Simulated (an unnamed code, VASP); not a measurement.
Cs2AgBiBr6 in VASP and in the unnamed code

```
Cs Ag Bi Br
1.0
     0.00000    5.61610    5.61610
     5.61610    0.00000    5.61610
     5.61610    5.61610    0.00000
Cs Ag Bi Br
2 1 1 6
Direct
  0.25000 0.25000 0.25000
  0.75000 0.75000 0.75000
  0.50000 0.50000 0.50000
  0.00000 0.00000 0.00000
  0.25055 0.74945 0.25055
  0.25055 0.74945 0.74945
  0.74945 0.25055 0.74945
  0.74945 0.25055 0.25055
  0.25055 0.25055 0.74945
  0.74945 0.74945 0.25055
```

Alike in both runs: task electric field gradients; functional PBE; k mesh 5 × 5 × 5; occupations fermi-dirac, width 0.02 eV; no spin polarisation.

```csv
,VASP,unnamed code
version,VASP 6.6.1,unnamed code
potentials or method,"VASP PAW PBE potentials, release 64 (Cs_sv, Ag, Bi_d, Br)","plane-wave PAW, scalar-relativistic"
plane-wave cutoff (eV),520,420
valence electrons in the cell,86,94
```

VASP gave:

```
gap on the k mesh at the Fermi level (eV)            : 1.50
pressure (GPa)                                       : 1.9
rms of the force components (eV/Å)                   : 0.132
size of Vzz on the site where it differs most (V/Å²) : 278.6
```

Problem. Estimate the unnamed code's values.

Solution. gap on the k mesh at the Fermi level (eV): 1.50; pressure (GPa): 1.9; rms of the force components (eV/Å): 0.131; size of Vzz on the site where it differs most (V/Å²): 290.5.

Atom by atom the forces differ by 0.002 eV/Å (rms over components). With one functional, cell and mesh, what is left measures potentials, basis and numerics. VASP's potentials hold 86 valence electrons a cell and the unnamed code's 94, so a difference there can come from the potentials and not from the codes.

Spin-orbit coupling is off throughout.

How long it took:

- unnamed code: 39 s of wall time on 1 thread of an Arm Neoverse N1, started by `dft run input.yaml --threads 1 --pin off --max-ram 3072MiB --backend cpu --events-out ev --progress --plain --runs-dir out`.

Each run was timed once on a shared host, so it is rough. A run may also have computed things that aren't shown. The unnamed code was a development build. These times show the scale of the cost.
